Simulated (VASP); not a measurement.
Input of a VASP 6.6.1 run:

Contents of INCAR:

```
ALGO     = Normal         # electronic algorithm
EDIFF    = 1E-6           # SCF threshold, eV
ENCUT    = 520            # plane-wave cutoff, eV
GGA      = CA             # functional
ISIF     = 2              # what is computed and relaxed
ISMEAR   = 1              # smearing method
LASPH    = True           # aspherical terms in the spheres
LCHARG   = False          # write CHGCAR
LREAL    = False          # projectors in reciprocal space
LWAVE    = False          # write WAVECAR
NBANDS   = 38             # bands
NELM     = 80             # most SCF steps
PREC     = Accurate       # precision mode
SIGMA    = 0.15           # smearing width, eV
```

Contents of KPOINTS:

```
k-points
0
Gamma
  7 7 5
```

Contents of POSCAR:

```
In3Pt2
1.0
    4.5722600000      0.0000000000      0.0000000000
   -2.2861300000      3.9596900000      0.0000000000
    0.0000000000      0.0000000000      5.5763800000
In Pt
3 2
Direct
    0.0000000000      0.0000000000      0.0000000000
    0.6666666667      0.3333333333      0.3496700000
    0.3333333333      0.6666666667      0.6503300000
    0.6666666667      0.3333333333      0.8371700000
    0.3333333333      0.6666666667      0.1717963904
```

Potentials or basis: VASP PAW LDA potentials, release 64 (In_d, Pt).

Command:

```bash
$ cat potpaw_LDA.64/In_d/POTCAR potpaw_LDA.64/Pt/POTCAR > POTCAR
$ mpirun -np 1 vasp_std > vasp.out
```

What does it give for the band gap on the k mesh?

Zero (an odd number of electrons rules out a gap without spin polarisation).

Estimate the largest force.

0.408 eV/Å.

Forces in eV/Å, atoms in the order of the input:
```
In   0.000  0.000  0.013
In   0.000  0.000 -0.070
In   0.000  0.000  0.386
Pt   0.000  0.000  0.080
Pt   0.000  0.000 -0.408
```

Caveat: the cell stands under tension; spin-orbit coupling is left out, which moves the levels of the heavy elements.

Cost: the LDA single point behind this (5 atoms in its input) took 1.9 min of wall time on one MPI rank of Intel Xeon 8259CL. The host was shared, so the time is rough.
